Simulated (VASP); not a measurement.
# KSr7S8 (a cell with a defect) in VASP: single point with LDA

Aim: the single point of KSr7S8 (a cell with a defect) with LDA.

Everything below comes from runs of VASP 6.6.1. Logs are shortened: lines on timing, memory, paths and dates and some standing lists are left out, and cuts for length are marked.

**1. The cell of the first run**

The cell holds a defect, 16 atoms: a = 8.589 Å, b = 8.589 Å, c = 8.589 Å, α = 60.00°, β = 60.00°, γ = 60.00°.

**2. Single point, LDA, collinear spin**

INCAR reads:

```
  PREC = Accurate
  ENCUT = 400
  EDIFF = 1E-6
  ISMEAR = -1
  SIGMA = 0.1
  LREAL = F
  LASPH = T
  NELM = 200
  ALGO = Normal
  ISIF = 2
  LWAVE = F
  LCHARG = F
  ISPIN = 2
  MAGMOM = 0 0 0 0 0 0 0 0 0 0.1667 0.1667 0.1667 0.1667 0.1667 0.1667 0
  LORBIT = 11
  NBANDS = 82
  GGA_COMPAT = F
```

KPOINTS reads:

```
regular mesh
0
Gamma
  3 3 3
```

POSCAR reads:

```
KSr7S8
1.0
    0.0000000000      6.0735820800      6.0735820800
    6.0735820800      0.0000000000      6.0735820800
    6.0735820800      6.0735820800      0.0000000000
K Sr S
1 7 8
Direct
    0.0000000000      0.0000000000      0.0000000000
    0.0000000000      0.0000000000      0.5000000000
    0.0000000000      0.5000000000      0.0000000000
    0.0000000000      0.5000000000      0.5000000000
    0.5000000000      0.0000000000      0.0000000000
    0.5000000000      0.0000000000      0.5000000000
    0.5000000000      0.5000000000      0.0000000000
    0.5000000000      0.5000000000      0.5000000000
    0.2500000000      0.2500000000      0.2500000000
    0.2500000000      0.2500000000      0.7500000000
    0.2500000000      0.7500000000      0.2500000000
    0.2500000000      0.7500000000      0.7500000000
    0.7500000000      0.2500000000      0.2500000000
    0.7500000000      0.2500000000      0.7500000000
    0.7500000000      0.7500000000      0.2500000000
    0.7500000000      0.7500000000      0.7500000000
```

Potentials or basis: VASP PAW LDA potentials, release 64 (K_sv, Sr_sv, S).

The run is started by

```bash
$ cat potpaw_LDA.64/K_sv/POTCAR potpaw_LDA.64/Sr_sv/POTCAR potpaw_LDA.64/S/POTCAR > POTCAR
$ mpirun -np 1 vasp_std > vasp.out
```

OUTCAR:

```text
PREC = Accurate
   ENCUT = 400
   EDIFF = 1E-6
   ISMEAR = -1
   LREAL = F
   LASPH = T
   NELM = 200
   ISIF = 2
   ISPIN = 2
   LORBIT = 11

 ion  position               nearest neighbor table
   1  0.000  0.000  0.000-  10 3.04  11 3.04  12 3.04  13 3.04  14 3.04  15 3.04   2 4.29   3 4.29
                             5 4.29   2 4.29   4 4.29   6 4.29   3 4.29   4 4.29   7 4.29   5 4.29
   2  0.000  0.000  0.500-   9 3.04  11 3.04  12 3.04  13 3.04  14 3.04  16 3.04   1 4.29   4 4.29
                             6 4.29   1 4.29   3 4.29   5 4.29   3 4.29   4 4.29   8 4.29   5 4.29
   3  0.000  0.500  0.000-   9 3.04  10 3.04  12 3.04  13 3.04  15 3.04  16 3.04   1 4.29   4 4.29
                             7 4.29   2 4.29   4 4.29   8 4.29   1 4.29   2 4.29   5 4.29   5 4.29
   4  0.000  0.500  0.500-   9 3.04  10 3.04  11 3.04  14 3.04  15 3.04  16 3.04   2 4.29   3 4.29
                             8 4.29   1 4.29   3 4.29   7 4.29   1 4.29   2 4.29   6 4.29   6 4.29
   5  0.500  0.000  0.000-   9 3.04  10 3.04  11 3.04  14 3.04  15 3.04  16 3.04   1 4.29   6 4.29
                             7 4.29   2 4.29   6 4.29   8 4.29   3 4.29   7 4.29   8 4.29   1 4.29
   6  0.500  0.000  0.500-   9 3.04  10 3.04  12 3.04  13 3.04  15 3.04  16 3.04   2 4.29   5 4.29
                             8 4.29   1 4.29   5 4.29   7 4.29   4 4.29   7 4.29   8 4.29   1 4.29
   7  0.500  0.500  0.000-   9 3.04  11 3.04  12 3.04  13 3.04  14 3.04  16 3.04   3 4.29   5 4.29
                             8 4.29   4 4.29   6 4.29   8 4.29   1 4.29   5 4.29   6 4.29   1 4.29
   8  0.500  0.500  0.500-  10 3.04  11 3.04  12 3.04  13 3.04  14 3.04  15 3.04   4 4.29   6 4.29
                             7 4.29   3 4.29   5 4.29   7 4.29   2 4.29   5 4.29   6 4.29   2 4.29
   9  0.250  0.250  0.250-   2 3.04   3 3.04   4 3.04   5 3.04   6 3.04   7 3.04
  10  0.250  0.250  0.750-   1 3.04   3 3.04   4 3.04   5 3.04   6 3.04   8 3.04
  11  0.250  0.750  0.250-   1 3.04   2 3.04   4 3.04   5 3.04   7 3.04   8 3.04
  12  0.250  0.750  0.750-   1 3.04   2 3.04   3 3.04   6 3.04   7 3.04   8 3.04
  13  0.750  0.250  0.250-   1 3.04   2 3.04   3 3.04   6 3.04   7 3.04   8 3.04
  14  0.750  0.250  0.750-   1 3.04   2 3.04   4 3.04   5 3.04   7 3.04   8 3.04
  15  0.750  0.750  0.250-   1 3.04   3 3.04   4 3.04   5 3.04   6 3.04   8 3.04
  16  0.750  0.750  0.750-   2 3.04   3 3.04   4 3.04   5 3.04   6 3.04   7 3.04

  LATTYP: Found a face centered cubic cell.
 ALAT       =    12.1471641600

  Lattice vectors:

 A1 = (   0.0000000000,   6.0735820800,   6.0735820800)
 A2 = (   6.0735820800,   0.0000000000,   6.0735820800)
 A3 = (   6.0735820800,   6.0735820800,   0.0000000000)

Analysis of symmetry for initial positions (statically):
=====================================================================
 Subroutine PRICEL returns:
 Original cell was already a primitive cell.

 Routine SETGRP: Setting up the symmetry group for a
 face centered cubic supercell.

 Subroutine GETGRP returns: Found 48 space group operations
 (whereof 48 operations were pure point group operations)
 out of a pool of 48 trial point group operations.

The static configuration has the point symmetry O_h .

Analysis of symmetry for dynamics (positions and initial velocities):
=====================================================================
 Subroutine PRICEL returns:
 Original cell was already a primitive cell.

 Routine SETGRP: Setting up the symmetry group for a
 face centered cubic supercell.

 Subroutine GETGRP returns: Found 48 space group operations
 (whereof 48 operations were pure point group operations)
 out of a pool of 48 trial point group operations.

The dynamic configuration has the point symmetry O_h .

Analysis of structural, dynamic, and magnetic symmetry:
=====================================================================
 Subroutine PRICEL returns:
 Original cell was already a primitive cell.

 Routine SETGRP: Setting up the symmetry group for a
 face centered cubic supercell.

 Subroutine GETGRP returns: Found 48 space group operations
 (whereof 48 operations were pure point group operations)
 out of a pool of 48 trial point group operations.

The overall configuration has the point symmetry O_h .

 Subroutine INISYM returns: Found 48 space group operations
 (whereof 48 operations are pure point group operations),
 and found     1 'primitive' translations

----------------------------------------------------------------------------------------

                                     Primitive cell

  volume of cell :     448.0894

[... 89 lines left out ...]
   ISPIN  =      2    spin polarized calculation?
   LNONCOLLINEAR =      F non collinear calculations
   LSORBIT =      F    spin-orbit coupling
   LASPH  =      T    aspherical Exc in radial PAW
   ENCUT  =  400.0 eV  29.40 Ry    5.42 a.u.  14.01 14.01 14.01*2*pi/ulx,y,z
   NELM   =    200;   NELMIN=  2; NELMDL= -5     # of ELM steps
   EDIFF  = 0.1E-05   stopping-criterion for ELM
   LREAL  =      F    real-space projection
   EDIFFG = 0.1E-04   stopping-criterion for IOM
   NSW    =      0    number of steps for IOM
   IBRION =     -1    ionic relax: 0-MD 1-quasi-New 2-CG
   NFREE  =      0    steps in history (QN), initial steepest desc. (CG)
   ISIF   =      2    stress and relaxation
   ISYM   =      2    0-nonsym 1-usesym 2-fastsym
   POTIM  = 0.5000    time-step for ionic-motion
   TEBEG  =    0.0;   TEEND  =   0.0 temperature during run
   PSTRESS=    0.0 pullay stress
   NELECT =     127.0000    total number of electrons
   NUPDOWN=      -1.0000    fix difference up-down
   EMIN   =  10.00;   EMAX   =-10.00  energy-range for DOS
   EFERMI =   0.00;   METHOD = LEGACY
   ISMEAR =    -1;   SIGMA  =   0.10  broadening in eV -4-tet -1-fermi 0-gaus
   EFERMI_NEDOS =   21; number of points for ismear=-14 and -15
   IALGO  =     38    algorithm
   IMIX   =      4    mixing-type and parameters
     AMIX     =   0.40;   BMIX     =  1.00
     AMIX_MAG =   1.60;   BMIX_MAG =  1.00
  volume/ion in A,a.u.               =      28.01       188.99
  Fermi-wavevector in a.u.,A,eV,Ry     =   1.075362  2.032139 15.733810  1.156402
  Thomas-Fermi vector in A             =   2.211216
   LORBIT       =     11    0 simple, 1 ext, 2 COOP (PROOUT), +10 PAW based schemes
   GGA     = CA    functional components
   LHFCALC =     F    Hartree Fock is set to
   AEXX    =    0.0000 exact exchange contribution
   IVDW    =     0    specifies the selected vdW correction
   LEPSILON=     F    determine dielectric tensor
   LRPA    =     F    only Hartree local field effects (RPA)
 spin polarized calculation
  energy-cutoff  :      400.00
  volume of cell :      448.09
 maximum number of plane-waves:      8154
   NGX = 29   NGY = 29   NGZ = 29

 number of electron     127.0000005 magnetization      -0.0000230

 number of electron     127.0000005 magnetization       0.0000782

 Free energy of the ion-electron system (eV)
  ---------------------------------------------------
  ext. energy  EPLUGINS =         0.00000000
  ---------------------------------------------------
  free energy    TOTEN  =       -83.70255995 eV

  energy without entropy =      -83.47317873  energy(sigma->0) =      -83.58786934

 E-fermi :   1.2215     XC(G=0):  -9.1487

 val. band max:        1.1775378365   @ k =   0.3333   0.3333   0.0000
 cond. band min:       1.3731902309   @ k =   0.0000   0.0000   0.0000
 fundamental gap:      0.1956523944
 Fermi energy:         1.2214824793

 spin component 1

 k-point     1 :       0.0000    0.0000    0.0000
  band No.  band energies     occupation
      1     -32.0732      1.00000
      2     -32.0617      1.00000
      3     -32.0617      1.00000
      4     -32.0617      1.00000
      5     -32.0565      1.00000
      6     -32.0565      1.00000
[... 301 lines left out ...]
     74       6.3513      0.00000
     75       6.3698      0.00000
 Fermi energy:         1.2214824793

 spin component 2

 k-point     1 :       0.0000    0.0000    0.0000
  band No.  band energies     occupation
      1     -32.0732      1.00000
      2     -32.0617      1.00000
      3     -32.0617      1.00000
      4     -32.0617      1.00000
      5     -32.0565      1.00000
      6     -32.0565      1.00000
[... 301 lines left out ...]
     74       6.3513      0.00000
     75       6.3698      0.00000
 [bands above 75 left out]

------------------------ aborting loop because EDIFF is reached ----------------------------------------

  FORCE on cell =-STRESS in cart. coord.  units (eV):
  Direction    XX          YY          ZZ          XY          YZ          ZX
  --------------------------------------------------------------------------------------
  -------------------------------------------------------------------------------------
  Total       -9.4376180     -9.4376180     -9.4376180     -0.0000000     -0.0000000     -0.0000000
  in kB      -33.7449095    -33.7449095    -33.7449095     -0.0000000     -0.0000000     -0.0000000
  external PRESSURE =     -33.7449095 kB  Pullay stress =       0.0000000 kB

 VOLUME and BASIS-vectors are now :
 -----------------------------------------------------------------------------
  energy-cutoff  :      400.00
  volume of cell :      448.09
      direct lattice vectors                 reciprocal lattice vectors
     0.000000000  6.073582080  6.073582080    -0.082323741  0.082323741  0.082323741
     6.073582080  0.000000000  6.073582080     0.082323741 -0.082323741  0.082323741
     6.073582080  6.073582080  0.000000000     0.082323741  0.082323741 -0.082323741

 POSITION                                       TOTAL-FORCE (eV/Angst)
 -----------------------------------------------------------------------------------
      0.00000      0.00000      0.00000         0.000000      0.000000      0.000000
      3.03679      3.03679      0.00000         0.000000      0.000000      0.000000
      3.03679      0.00000      3.03679         0.000000      0.000000      0.000000
      6.07358      3.03679      3.03679         0.000000     -0.000000      0.000000
      0.00000      3.03679      3.03679         0.000000     -0.000000      0.000000
      3.03679      6.07358      3.03679         0.000000     -0.000000     -0.000000
[... 8 lines left out ...]
      6.07358      6.07358      9.11037         0.000000      0.000000     -0.481005
      9.11037      9.11037      9.11037         0.000000     -0.000000     -0.000000
 -----------------------------------------------------------------------------------
    total drift:                                0.000000      0.000000      0.000000

  FREE ENERGIE OF THE ION-ELECTRON SYSTEM (eV)
  ---------------------------------------------------
  free  energy   TOTEN  =       -83.7025599510 eV

  energy  without entropy=      -83.4731787328  energy(sigma->0) =      -83.58786934

 total charge

# of ion       s       p       d       tot
------------------------------------------
    1        1.965   5.572   0.052   7.590
    2        2.009   5.763   0.200   7.973
    3        2.009   5.763   0.200   7.973
    4        2.009   5.763   0.200   7.973
    5        2.009   5.763   0.200   7.973
    6        2.009   5.763   0.200   7.973
[... 8 lines left out ...]
   15        1.323   2.398   0.000   3.721
   16        1.318   2.417   0.000   3.735
--------------------------------------------------
tot         26.606  65.142   1.460  93.208

 magnetization (x)

# of ion       s       p       d       tot
------------------------------------------
    1        0.000  -0.000  -0.000  -0.000
    2        0.000   0.000   0.000   0.000
    3        0.000   0.000   0.000   0.000
    4        0.000   0.000   0.000   0.000
    5        0.000   0.000   0.000   0.000
    6        0.000   0.000   0.000   0.000
[... 8 lines left out ...]
   15        0.000   0.000   0.000   0.000
   16        0.000  -0.000   0.000  -0.000
--------------------------------------------------
tot          0.000  -0.000   0.000   0.000
```

It took 2.3 min on 1 thread of Intel Xeon 6975P-C (Granite Rapids), shared host; peak memory 0.44 GiB.

Results:

```yaml
Free_energy: -83.7026 eV
Pressure: -3.4 GPa
Largest_force: 0.481 eV/Å
Net_moment: 0.00 μB per cell
Valence_electrons_inside_the_program's_atomic_spheres: K 7.59; Sr 7.97, 7.98; S 3.73, 3.72
```

Forces on the atoms (eV/Å):
```
K    0.000  0.000  0.000
Sr   0.000  0.000  0.000
Sr   0.000  0.000  0.000
Sr   0.000  0.000  0.000
Sr   0.000  0.000  0.000
Sr   0.000  0.000  0.000
Sr   0.000  0.000  0.000
Sr   0.000  0.000  0.000
S    0.000  0.000  0.000
S    0.000  0.000  0.481
S    0.000  0.481  0.000
S   -0.481  0.000  0.000
S    0.481  0.000  0.000
S    0.000 -0.481  0.000
S    0.000  0.000 -0.481
S    0.000  0.000  0.000
```
